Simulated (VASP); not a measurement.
# Al3W2C3 (an interface model) in VASP: a series of runs

The runs below take Al3W2C3 (an interface model) through single point, with PBE.

Program: VASP 6.6.1. These are calculated values, not measurements. Logs are shortened: lines on timing, memory, paths and dates and some standing lists are left out, and cuts for length are marked.

### 1 The cell of the first run

The cell holds layers of an interface, 8 atoms: a = 2.920 Å, b = 2.920 Å, c = 24.205 Å, α = 90.00°, β = 90.00°, γ = 120.00°.

### 2 Single point, PBE

INCAR

```
  PREC = Accurate
  ENCUT = 520
  EDIFF = 1E-6
  ISMEAR = 1
  SIGMA = 0.1
  LREAL = False
  LASPH = True
  NELM = 120
  ALGO = Normal
  ISIF = 2
  LWAVE = False
  LCHARG = False
  LDIPOL = True
  IDIPOL = 3
  DIPOL = 0.5 0.5 0.463
  GGA = PE
  NBANDS = 34
  GGA_COMPAT = False
  NELMDL = -8
```

KPOINTS

```
regular mesh
0
Gamma
  10 10 1
```

POSCAR

```
Al3W2C3
1.0
    1.4602435473      2.5292160153      0.0000000000
   -2.9204870946      0.0000000000      0.0000000000
    0.0000000000      0.0000000000     24.2052398589
C W Al
3 2 3
Direct
    0.6666666667      0.3333333333      0.2478802125
    0.6666666667      0.3333333333      0.3544893490
    0.6666666667      0.3333333333      0.4648280770
    0.0000000000      0.0000000000      0.2933258464
    0.0000000000      0.0000000000      0.4144592776
    0.6666666667      0.3333333333      0.5451611142
    0.3333333333      0.6666666667      0.6415937240
    0.0000000000      1.0000000000      0.7390748946
```

Potentials or basis: VASP PAW PBE potentials, release 64 (C, W_sv, Al).

Command:

```sh
cat potpaw_PBE.64/C/POTCAR potpaw_PBE.64/W_sv/POTCAR potpaw_PBE.64/Al/POTCAR > POTCAR
mpirun -np 1 vasp_std > vasp.out
```

OUTCAR:

```text
PREC = Accurate
   ENCUT = 520
   EDIFF = 1E-6
   ISMEAR = 1
   LREAL = False
   LASPH = True
   NELM = 120
   ISIF = 2
   GGA = PE
   NELMDL = -8

 ion  position               nearest neighbor table
   1  0.667  0.333  0.248-   4 2.01   4 2.01   4 2.01
   2  0.667  0.333  0.354-   5 2.22   5 2.22   5 2.22   4 2.24   4 2.24   4 2.24
   3  0.667  0.333  0.465-   6 1.94   5 2.08   5 2.08   5 2.08
   4  0.000  0.000  0.293-   1 2.01   1 2.01   1 2.01   2 2.24   2 2.24   2 2.24   5 2.93
   5  0.000  0.000  0.414-   3 2.08   3 2.08   3 2.08   2 2.22   2 2.22   2 2.22   4 2.93
   6  0.667  0.333  0.545-   3 1.94   7 2.88   7 2.88   7 2.88
   7  0.333  0.667  0.642-   6 2.88   6 2.88   6 2.88   8 2.90   8 2.90   8 2.90
   8  0.000  0.000  0.739-   7 2.90   7 2.90   7 2.90

  LATTYP: Found a hexagonal cell.
 ALAT       =     2.9204870946
 C/A-ratio  =     8.2880831434

  Lattice vectors:

 A1 = (   1.4602435473,   2.5292160153,   0.0000000000)
 A2 = (  -2.9204870946,   0.0000000000,   0.0000000000)
 A3 = (   0.0000000000,   0.0000000000,  24.2052398589)

Analysis of symmetry for initial positions (statically):
=====================================================================
 Subroutine PRICEL returns:
 Original cell was already a primitive cell.

 Routine SETGRP: Setting up the symmetry group for a
 hexagonal supercell.

 Subroutine GETGRP returns: Found  6 space group operations
 (whereof  6 operations were pure point group operations)
 out of a pool of 24 trial point group operations.

The static configuration has the point symmetry C_3v.

Analysis of symmetry for dynamics (positions and initial velocities):
=====================================================================
 Subroutine PRICEL returns:
 Original cell was already a primitive cell.

 Routine SETGRP: Setting up the symmetry group for a
 hexagonal supercell.

 Subroutine GETGRP returns: Found  6 space group operations
 (whereof  6 operations were pure point group operations)
 out of a pool of 24 trial point group operations.

The dynamic configuration has the point symmetry C_3v.

 Subroutine INISYM returns: Found  6 space group operations
 (whereof  6 operations are pure point group operations),
 and found     1 'primitive' translations

----------------------------------------------------------------------------------------

                                     Primitive cell

  volume of cell :     178.7930

  direct lattice vectors                    reciprocal lattice vectors
     1.460243547  2.529216015  0.000000000     0.000000000  0.395379435  0.000000000
[... 103 lines left out ...]
   EFERMI_NEDOS =   21; number of points for ismear=-14 and -15
   IALGO  =     38    algorithm
   IMIX   =      4    mixing-type and parameters
     AMIX     =   0.40;   BMIX     =  1.00
     AMIX_MAG =   1.60;   BMIX_MAG =  1.00
  volume/ion in A,a.u.               =      22.35       150.82
  Fermi-wavevector in a.u.,A,eV,Ry     =   1.063384  2.009504 15.385262  1.130785
  Thomas-Fermi vector in A             =   2.198867
   LORBIT       =      0    0 simple, 1 ext, 2 COOP (PROOUT), +10 PAW based schemes
   GGA     = PE    functional components
   LHFCALC =     F    Hartree Fock is set to
   AEXX    =    0.0000 exact exchange contribution
   IVDW    =     0    specifies the selected vdW correction
   LEPSILON=     F    determine dielectric tensor
   LRPA    =     F    only Hartree local field effects (RPA)
 non-spin polarized calculation
 Methfessel and Paxton  Order N= 1 SIGMA  =   0.10
  energy-cutoff  :      520.00
  volume of cell :      178.79
 maximum number of plane-waves:      4891
 NGX is ok and might be reduce to    24
   NGX = 11   NGY = 11   NGZ = 91

 dipolmoment           0.000000      0.000000      0.119524 electrons x Angstroem

 number of electron      49.0000003 magnetization

 dipolmoment           0.000000      0.000000     -0.091369 electrons x Angstroem

 Free energy of the ion-electron system (eV)
  ---------------------------------------------------
  ext. energy  EPLUGINS =         0.00000000
  ---------------------------------------------------
  free energy    TOTEN  =       -60.60235050 eV

  energy without entropy =      -60.60239536  energy(sigma->0) =      -60.60236546

 E-fermi :   2.4620     XC(G=0):  -7.3420

 val. band max:        2.4404231691   @ k =   0.2000   0.1000   0.0000
 cond. band min:       2.5036724542   @ k =   0.4000   0.2000   0.0000
 fundamental gap:      0.0632492850
 Fermi energy:         2.4619793539

 k-point     1 :       0.0000    0.0000    0.0000
  band No.  band energies     occupation
      1     -71.1440      2.00000
      2     -71.1189      2.00000
      3     -35.5875      2.00000
      4     -35.3103      2.00000
      5     -35.1342      2.00000
      6     -35.1342      2.00000
[... 507 lines left out ...]
     33       6.1104      0.00000
     34       6.5470      0.00000

------------------------ aborting loop because EDIFF is reached ----------------------------------------

 vacuum level on the upper side and lower side of the slab       (xc-potential included)        -1.534         0.814

  FORCE on cell =-STRESS in cart. coord.  units (eV):
  Direction    XX          YY          ZZ          XY          YZ          ZX
  --------------------------------------------------------------------------------------
  -------------------------------------------------------------------------------------
  Total        5.1976616      5.1976616      0.3156169     -0.0000000      0.0000000      0.0000000
  in kB       46.5766206     46.5766206      2.8282658     -0.0000000      0.0000000      0.0000000
  external PRESSURE =      31.9938357 kB  Pullay stress =       0.0000000 kB

 VOLUME and BASIS-vectors are now :
 -----------------------------------------------------------------------------
  energy-cutoff  :      520.00
  volume of cell :      178.79
      direct lattice vectors                 reciprocal lattice vectors
     1.460243547  2.529216015  0.000000000     0.000000000  0.395379435  0.000000000
    -2.920487095  0.000000000  0.000000000    -0.342408635  0.197689718  0.000000000
     0.000000000  0.000000000 24.205239859     0.000000000  0.000000000  0.041313369

 POSITION                                       TOTAL-FORCE (eV/Angst)
 -----------------------------------------------------------------------------------
      0.00000      1.68614      6.00000         0.000000     -0.000000     -0.078098
      0.00000      1.68614      8.58050         0.000000     -0.000000      0.020170
      0.00000      1.68614     11.25128        -0.000000      0.000000      0.044683
      0.00000      0.00000      7.10002        -0.000000      0.000000      0.010111
      0.00000      0.00000     10.03209         0.000000     -0.000000     -0.014258
      0.00000      1.68614     13.19576         0.000000      0.000000      0.021293
     -1.46024      0.84307     15.52993         0.000000     -0.000000     -0.000919
      0.00000      0.00000     17.88949         0.000000     -0.000000     -0.002982
 -----------------------------------------------------------------------------------
    total drift:                               -0.000000     -0.000000      0.000562

  FREE ENERGIE OF THE ION-ELECTRON SYSTEM (eV)
  ---------------------------------------------------
  free  energy   TOTEN  =       -60.6023505018 eV

  energy  without entropy=      -60.6023953627  energy(sigma->0) =      -60.60236546

 vacuum level on the upper side and lower side of the slab         6.233         8.636
```

OSZICAR:

```text
N       E                     dE             d eps       ncg     rms          rms(c)
DAV:   1     0.402288089826E+03    0.40229E+03   -0.25535E+04  1088   0.128E+03
DAV:   2    -0.411945142919E+02   -0.44348E+03   -0.42460E+03  1142   0.349E+02
DAV:   3    -0.686607474559E+02   -0.27466E+02   -0.26763E+02  1212   0.830E+01
[... 36 lines left out ...]
DAV:  40    -0.606023383076E+02   -0.90722E-05   -0.10855E-05   924   0.221E-02    0.421E-03
DAV:  41    -0.606023464450E+02   -0.81373E-05   -0.40464E-06   952   0.789E-03    0.173E-03
DAV:  42    -0.606023485391E+02   -0.20941E-05   -0.46742E-07   732   0.316E-03    0.113E-03
DAV:  43    -0.606023501104E+02   -0.15714E-05   -0.70434E-07   744   0.275E-03    0.902E-04
DAV:  44    -0.606023505018E+02   -0.39136E-06   -0.22413E-07   690   0.195E-03
   1 F= -.60602351E+02 E0= -.60602365E+02  d E =0.448609E-04
```

It took 4.5 min on 1 thread of Intel Xeon 8481C, shared host; peak memory 0.35 GiB.

What came out:

* Free energy: -60.6024 eV
* Largest force: 0.078 eV/Å
* Band gap on the k mesh: zero (an odd number of electrons rules out a gap without spin polarisation)

Forces on the atoms (eV/Å):
```
C    0.000  0.000 -0.078
C    0.000  0.000  0.020
C    0.000  0.000  0.045
W    0.000  0.000  0.010
W    0.000  0.000 -0.014
Al   0.000  0.000  0.021
Al   0.000  0.000 -0.001
Al   0.000  0.000 -0.003
```

Caveat: spin-orbit coupling is left out, which moves the levels of the heavy elements.

### 3 Single point, PBE

INCAR

```
SYSTEM = Al3W2C3
PREC     = Accurate       ! precision mode
ENCUT    = 520            ! plane-wave cutoff, eV
EDIFF    = 1E-6           ! SCF threshold, eV
ISMEAR   = 1              ! smearing method
SIGMA    = 0.1            ! smearing width, eV
LREAL    = .FALSE.        ! projectors in reciprocal space
LASPH    = .TRUE.         ! aspherical terms in the spheres
NELM     = 120            ! most SCF steps
ALGO     = Normal         ! electronic algorithm
ISIF     = 2              ! what is computed and relaxed
LWAVE    = .FALSE.        ! write WAVECAR
LCHARG   = .FALSE.        ! write CHGCAR
LDIPOL   = .TRUE.       
IDIPOL   = 3            
DIPOL    = 0.5 0.5 0.463
GGA      = PE             ! functional
NBANDS   = 34             ! bands
GGA_COMPAT= .FALSE.      
NELMDL   = -8
```

KPOINTS

```
regular mesh
0
G
  15 15 1
  0 0 0
```

POSCAR

```
Al3W2C3
1.0
    1.4602435473      2.5292160153      0.0000000000
   -2.9204870946      0.0000000000      0.0000000000
    0.0000000000      0.0000000000     24.2052398589
C W Al
3 2 3
Direct
    0.6666666667      0.3333333333      0.2478802125
    0.6666666667      0.3333333333      0.3546408598
    0.6666666667      0.3333333333      0.4651344615
    0.0000000000      0.0000000000      0.2933599048
    0.0000000000      0.0000000000      0.4146676877
    0.6666666667      0.3333333333      0.5457191149
    0.3333333333      0.6666666667      0.6409741054
    0.0000000000      1.0000000000      0.7383641897
```

Potentials or basis: VASP PAW PBE potentials, release 64 (C, W_sv, Al).

Command:

```sh
cat potpaw_PBE.64/C/POTCAR potpaw_PBE.64/W_sv/POTCAR potpaw_PBE.64/Al/POTCAR > POTCAR
mpirun -np 1 vasp_std > vasp.out
```

It took 9 min on 1 thread of Intel Xeon 8481C, shared host; peak memory 0.4 GiB.

It converged, with:

- Free energy: -60.5873 eV
- Largest force: 0.093 eV/Å
- Band gap on the k mesh: zero (an odd number of electrons rules out a gap without spin polarisation)

Forces on the atoms (eV/Å):
```
C    0.000  0.000 -0.093
C    0.000  0.000  0.002
C    0.000  0.000  0.040
W    0.000  0.000  0.033
W    0.000  0.000 -0.012
Al   0.000  0.000  0.028
Al   0.000  0.000  0.002
Al   0.000  0.000  0.000
```

Levels at points of the mesh, in eV from the Fermi level:
```csv
k point,band 21,band 22,band 23,band 24,band 25,band 26,band 27,band 28
"(0.00, 0.00, 0.00)",-1.74,-1.14,-1.14,0.22,1.40,1.58,1.58,3.06
```

Caveat: spin-orbit coupling is left out, which moves the levels of the heavy elements.

The gap in the log of VASP goes by the Fermi energy; the results here count the filled bands.